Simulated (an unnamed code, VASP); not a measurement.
**One calculation of C, two programs**

```
C
1.0
     0.00000    2.12700    3.44844
     1.22800    0.00000    3.44844
     1.22800    2.12700    0.00000
C
2
Direct
  0.16667 0.83333 0.16667
  0.83333 0.16667 0.83333
```

Change from the starting cell: zz strain of +3 %, crystal datasets.

Alike in both runs: task electric field gradients; functional PBE; k mesh 18 × 18 × 18; occupations fermi-dirac, width 0.05 eV; no spin polarisation.

```csv
,VASP,unnamed code
version,VASP 6.6.1,unnamed code
potentials or method,"VASP PAW PBE potentials, release 64 (C), cutoff 520 eV","all-electron PAW with datasets made for the crystal, scalar-relativistic"
```

The unnamed code gave:

| Item | Value |
| --- | --- |
| pressure (GPa) | 4.1 |
| traceless stress, the component that is largest in VASP (GPa) | -1.35 |
| size of Vzz on the site where it differs most (V/Å²) | 26.0 |

Estimate VASP's values.

pressure (GPa): 4.6; traceless stress, the component that is largest in VASP (GPa): -1.94; size of Vzz on the site where it differs most (V/Å²): 31.1.

The unnamed code ran all-electron here, and VASP with PAW potentials.

Time and hardware:

|  | VASP | unnamed code |
| --- | --- | --- |
| wall time | not given | 61 s |
| run on | 1 core | 1 thread |
| processor | Intel Xeon 6975P-C (Granite Rapids) | Arm Neoverse V1 |
| launch command | `mpirun -np 1 vasp_std > vasp.out` | `dft run input.yaml --threads 1 --pin off --max-ram 3072MiB --backend cpu --events-out ev --progress --plain --runs-dir out` |

Each run was timed once on a host shared with other jobs, which can slow it. A time includes anything else that the run computed. The unnamed code was a development build.
